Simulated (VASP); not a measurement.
Input of a VASP 6.6.1 run:

File INCAR:

```
ALGO = Normal
EDIFF = 1E-6
ENCUT = 520
GGA = PS
ISIF = 2
ISMEAR = -1
LASPH = T
LCHARG = T
LELF = T
LREAL = F
LVHAR = T
LWAVE = F
NBANDS = 18
NELM = 60
PREC = Accurate
SIGMA = 0.08
```

KPOINTS

```
k-points
0
Gamma
  14 14 14
```

The input POSCAR:

```
La
1.0
   -2.7174160153      2.7174160153      1.6529410502
    2.7174160153     -2.7174160153      1.6529410502
    2.7174160153      2.7174160153     -1.6529410502
La
2
Direct
   -0.3750000000     -0.1250000000     -0.2500000000
    0.3750000000      0.1250000000      0.2500000000
```

Potentials or basis: VASP PAW PBE potentials, release 64 (La).

Launch:

```console
$ cat potpaw_PBE.64/La/POTCAR > POTCAR
$ mpirun -np 1 vasp_std > vasp.out
```

(1) Predict the band gap on the k mesh.

(2) Estimate the pressure.

Answers

(1) zero (bands 11 and 12 overlap by 2.05 eV).

(2) 17.2 GPa.

Caveat: the cell stands under pressure; the PAW data sets were made with another functional, which shifts forces and pressure a little; spin-orbit coupling is left out, which moves the levels of the heavy elements.

Timing: the PBEsol single point behind this (2 atoms in its input) took 4.7 min on one MPI rank of Intel Xeon Platinum 8375C (Ice Lake). The host was shared, so the time is rough.
